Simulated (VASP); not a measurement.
# B6Se (P1) in VASP: single point with PBEsol

Aim: the single point of B6Se with PBEsol.

Everything below comes from runs of VASP 6.6.1. Logs are shortened: lines on timing, memory, paths and dates and some standing lists are left out, and cuts for length are marked.

### Step 1. The cell of the first run

The typed cell holds 7 atoms: a = 4.081 Å, b = 4.109 Å, c = 4.091 Å, α = 89.18°, β = 89.68°, γ = 90.78°.

### Step 2. Single point, PBEsol

INCAR reads:

```
SYSTEM = B6Se
  PREC = Accurate
  ENCUT = 500
  EDIFF = 1E-6
  ISMEAR = 1
  SIGMA = 0.2767
  LREAL = .False.
  LASPH = .True.
  NELM = 120
  ALGO = Normal
  ISIF = 2
  LWAVE = .False.
  LCHARG = .False.
  GGA = PS
  NBANDS = 21
  GGA_COMPAT = .False.
```

KPOINTS reads:

```
Automatic mesh
0
Gamma
  5 5 5
  0 0.5 0
```

POSCAR reads:

```
B6Se
1.0
    4.0809640000     -0.0280520000      0.0114690000
   -0.0280520000      4.1084870000      0.0294660000
    0.0114690000      0.0294660000      4.0913400000
Se B
1 6
Direct
    0.0102370000      0.0310620000      0.9643820000
    0.4334650000      0.4954900000      0.2096280000
    0.5207600000      0.4973250000      0.7999530000
    0.2210610000      0.4744940000      0.5168310000
    0.7717780000      0.5017520000      0.5226430000
    0.5200900000      0.2096750000      0.5010760000
    0.5105430000      0.8078190000      0.5367600000
```

Potentials or basis: VASP PAW PBE potentials, release 64 (Se, B).

The run is started by

```console
$ cat potpaw_PBE.64/Se/POTCAR potpaw_PBE.64/B/POTCAR > POTCAR
$ mpirun -np 1 vasp_std > vasp.out
```

OUTCAR:

```text
SYSTEM = B6Se
   PREC = Accurate
   ENCUT = 500
   EDIFF = 1E-6
   ISMEAR = 1
   LREAL = .False.
   LASPH = .True.
   NELM = 120
   ISIF = 2
   GGA = PS

 ion  position               nearest neighbor table
   1  0.010  0.031  0.964-
   2  0.433  0.495  0.210-   4 1.52   6 1.70   3 1.71   5 1.89   7 1.89
   3  0.521  0.497  0.800-   5 1.52   7 1.66   4 1.69   2 1.71   6 1.71
   4  0.221  0.474  0.517-   2 1.52   6 1.65   3 1.69   7 1.80   5 1.84
   5  0.772  0.502  0.523-   3 1.52   6 1.57   7 1.66   4 1.84   2 1.89
   6  0.520  0.210  0.501-   5 1.57   4 1.65   7 1.66   2 1.70   3 1.71
   7  0.511  0.808  0.537-   6 1.66   3 1.66   5 1.66   4 1.80   2 1.89

  LATTYP: Found a triclinic cell.
 ALAT       =     5.7627636818
 B/A-ratio  =     0.7081804413
 C/A-ratio  =     1.5980280480
 COS(alpha) =     0.0011598205
 COS(beta)  =     0.6362398328
 COS(gamma) =     0.7042302555

  Lattice vectors:

 A1 = (   4.0694950000,  -0.0575180000,  -4.0798710000)
 A2 = (   4.0809640000,  -0.0280520000,   0.0114690000)
 A3 = (   0.0051140000,  -4.1674190000,  -8.2121460000)

Analysis of symmetry for initial positions (statically):
=====================================================================
 Subroutine PRICEL returns:
 Original cell was already a primitive cell.

 Routine SETGRP: Setting up the symmetry group for a
 triclinic supercell.

 Subroutine GETGRP returns: Found  1 space group operations
 (whereof  1 operations were pure point group operations)
 out of a pool of  2 trial point group operations.

The static configuration has the point symmetry C_1 .

Analysis of symmetry for dynamics (positions and initial velocities):
=====================================================================
 Subroutine PRICEL returns:
 Original cell was already a primitive cell.

 Routine SETGRP: Setting up the symmetry group for a
 triclinic supercell.

 Subroutine GETGRP returns: Found  1 space group operations
 (whereof  1 operations were pure point group operations)
 out of a pool of  2 trial point group operations.

The dynamic configuration has the point symmetry C_1 .

 Subroutine INISYM returns: Found  1 space group operations
 (whereof  1 operations are pure point group operations),
 and found     1 'primitive' translations

----------------------------------------------------------------------------------------
[... 101 lines left out ...]
   ENCUT  =  500.0 eV  36.75 Ry    6.06 a.u.   7.44  7.49  7.46*2*pi/ulx,y,z
   NELM   =    120;   NELMIN=  2; NELMDL= -5     # of ELM steps
   EDIFF  = 0.1E-05   stopping-criterion for ELM
   LREAL  =      F    real-space projection
   EDIFFG = 0.1E-04   stopping-criterion for IOM
   NSW    =      0    number of steps for IOM
   IBRION =     -1    ionic relax: 0-MD 1-quasi-New 2-CG
   NFREE  =      0    steps in history (QN), initial steepest desc. (CG)
   ISIF   =      2    stress and relaxation
   ISYM   =      2    0-nonsym 1-usesym 2-fastsym
   POTIM  = 0.5000    time-step for ionic-motion
   TEBEG  =    0.0;   TEEND  =   0.0 temperature during run
   PSTRESS=    0.0 pullay stress
   NELECT =      24.0000    total number of electrons
   NUPDOWN=      -1.0000    fix difference up-down
   EMIN   =  10.00;   EMAX   =-10.00  energy-range for DOS
   EFERMI =   0.00;   METHOD = LEGACY
   ISMEAR =     1;   SIGMA  =   0.28  broadening in eV -4-tet -1-fermi 0-gaus
   EFERMI_NEDOS =   21; number of points for ismear=-14 and -15
   IALGO  =     38    algorithm
   IMIX   =      4    mixing-type and parameters
     AMIX     =   0.40;   BMIX     =  1.00
     AMIX_MAG =   1.60;   BMIX_MAG =  1.00
  volume/ion in A,a.u.               =       9.80        66.12
  Fermi-wavevector in a.u.,A,eV,Ry     =   1.153605  2.179998 18.106707  1.330805
  Thomas-Fermi vector in A             =   2.290248
   LORBIT       =      0    0 simple, 1 ext, 2 COOP (PROOUT), +10 PAW based schemes
   GGA     = PS    functional components
   LHFCALC =     F    Hartree Fock is set to
   AEXX    =    0.0000 exact exchange contribution
   IVDW    =     0    specifies the selected vdW correction
   LEPSILON=     F    determine dielectric tensor
   LRPA    =     F    only Hartree local field effects (RPA)
 non-spin polarized calculation
 Methfessel and Paxton  Order N= 1 SIGMA  =   0.28
  energy-cutoff  :      500.00
  volume of cell :       68.59
 maximum number of plane-waves:      1763
 NGX is ok and might be reduce to    30

 number of electron      24.0000000 magnetization

 Free energy of the ion-electron system (eV)
  ---------------------------------------------------
  ext. energy  EPLUGINS =         0.00000000
  ---------------------------------------------------
  free energy    TOTEN  =       -39.76512456 eV

  energy without entropy =      -39.77696494  energy(sigma->0) =      -39.76907135

 E-fermi :   4.4768     XC(G=0): -10.9938

 val. band max:        4.4626998537   @ k =  -0.4000   0.1000  -0.0000
 cond. band min:       4.5121425497   @ k =   0.4000   0.5000   0.4000
 fundamental gap:      0.0494426960
 Fermi energy:         4.4767657548

 k-point     1 :      -0.0000    0.1000   -0.0000
  band No.  band energies     occupation
      1     -11.1089      2.00000
      2      -8.1800      2.00000
      3      -3.4447      2.00000
      4      -2.9024      2.00000
      5      -1.9142      2.00000
      6      -0.9223      2.00000
[... 565 lines left out ...]
     20      14.4161      0.00000
     21      14.8052      0.00000

 [... further k-points ...]
[... 5 lines left out ...]
  --------------------------------------------------------------------------------------
  -------------------------------------------------------------------------------------
  Total        8.2147720      5.5525731      8.4649501     -0.4387316     -0.2473675     -3.9994838
  in kB      191.8855193    129.7002969    197.7293289    -10.2481527     -5.7781563    -93.4223168
  external PRESSURE =     173.1050484 kB  Pullay stress =       0.0000000 kB

 VOLUME and BASIS-vectors are now :
 -----------------------------------------------------------------------------
  energy-cutoff  :      500.00
  volume of cell :       68.59
      direct lattice vectors                 reciprocal lattice vectors
     4.080964000 -0.028052000  0.011469000     0.245053643  0.001678195 -0.000699030
    -0.028052000  4.108487000  0.029466000     0.001678195  0.243422670 -0.001757845
     0.011469000  0.029466000  4.091340000    -0.000699030 -0.001757845  0.244433319

 POSITION                                       TOTAL-FORCE (eV/Angst)
 -----------------------------------------------------------------------------------
      0.05197      0.15575      3.94665         0.295824      0.243215     -0.120022
      1.75746      2.02973      0.87723         3.054351      0.668128     -3.852641
      2.12043      2.05222      3.29351        -2.922406     -0.399900      4.841094
      0.89476      1.95848      2.13105        -5.696527      1.072131      2.516616
      3.14152      2.05519      2.16195         6.825635      0.537502     -2.557335
      2.12233      0.86162      2.06222        -0.801683     -3.351411      0.316269
      2.06700      3.32041      2.22573        -0.755193      1.230336     -1.143981
 -----------------------------------------------------------------------------------
    total drift:                               -0.000192      0.000226      0.000012

  FREE ENERGIE OF THE ION-ELECTRON SYSTEM (eV)
  ---------------------------------------------------
  free  energy   TOTEN  =       -39.7651245620 eV

  energy  without entropy=      -39.7769649408  energy(sigma->0) =      -39.76907135
```

OSZICAR:

```text
N       E                     dE             d eps       ncg     rms          rms(c)
DAV:   1     0.520272122945E+02    0.52027E+02   -0.10773E+04  2646   0.990E+02
DAV:   2    -0.458610577634E+02   -0.97888E+02   -0.94637E+02  3457   0.195E+02
DAV:   3    -0.494567875072E+02   -0.35957E+01   -0.35541E+01  3407   0.338E+01
DAV:   4    -0.494817034297E+02   -0.24916E-01   -0.24879E-01  3339   0.302E+00
DAV:   5    -0.494819204358E+02   -0.21701E-03   -0.21697E-03  3349   0.265E-01    0.127E+01
DAV:   6    -0.399768654556E+02    0.95051E+01   -0.43424E+01  3101   0.253E+01    0.498E+00
DAV:   7    -0.398507096195E+02    0.12616E+00   -0.36305E+00  3216   0.904E+00    0.316E+00
DAV:   8    -0.397719329975E+02    0.78777E-01   -0.26898E-01  3236   0.259E+00    0.123E+00
DAV:   9    -0.397654863458E+02    0.64467E-02   -0.37885E-02  3242   0.883E-01    0.336E-01
DAV:  10    -0.397652043955E+02    0.28195E-03   -0.52166E-03  3532   0.313E-01    0.113E-01
DAV:  11    -0.397651342176E+02    0.70178E-04   -0.84659E-04  3161   0.142E-01    0.248E-02
DAV:  12    -0.397651255261E+02    0.86915E-05   -0.15830E-04  3217   0.612E-02    0.102E-02
DAV:  13    -0.397651242172E+02    0.13090E-05   -0.19517E-05  3260   0.205E-02    0.318E-03
DAV:  14    -0.397651245620E+02   -0.34484E-06   -0.10291E-06  2227   0.605E-03
   1 F= -.39765125E+02 E0= -.39769071E+02  d E =0.118404E-01
```

stdout:

```text
POSCAR found type information on POSCAR SeB
 POSCAR found :  2 types and       7 ions
 scaLAPACK will be used
 -----------------------------------------------------------------------------
|                                                                             |
|                                                                             |
|     You enforced a specific xc type in the INCAR file but a different       |
|     I HOPE YOU KNOW WHAT YOU ARE DOING!                                     |
|                                                                             |
 -----------------------------------------------------------------------------

 LDA part: xc-table for (Slater+PW92), standard interpolation
 POSCAR, INCAR and KPOINTS ok, starting setup
 FFT: planning ... GRIDC
 FFT: planning ... GRID_SOFT
 FFT: planning ... GRID
 WAVECAR not read
 entering main loop
```

Run time: 67 s. Hardware: 1 thread of Intel Xeon 8481C, shared host; peak memory 0.21 GiB.

What came out:

* Free energy: -39.7651 eV
* Pressure: 17.3 GPa
* Largest force: 7.309 eV/Å
* Band gap on the k mesh: zero (bands 12 and 13 overlap by 1.77 eV)

Forces in eV/Å, atoms in the order of the input:
```
Se   0.296  0.243 -0.120
B    3.054  0.668 -3.853
B   -2.922 -0.400  4.841
B   -5.697  1.072  2.517
B    6.826  0.538 -2.557
B   -0.802 -3.351  0.316
B   -0.755  1.230 -1.144
```

Stress tensor (GPa, compression positive):
```
19.19 -1.02 -9.34
-1.02 12.97 -0.58
-9.34 -0.58 19.77
```

Levels at points of the mesh, in eV from the Fermi level:
```
           k point  band 9  band 10  band 11  band 12  band 13  band 14  band 15  band 16
(0.00, 0.50, 0.00)   -3.31    -1.94    -0.45     0.33     0.49     0.89     2.41     4.16
```

Caveat: the stress differs along the axes, from 13 to 20 GPa; the PAW data sets were made with another functional, which shifts forces and pressure a little.

The gap in the log of VASP goes by the Fermi energy; the results here count the filled bands.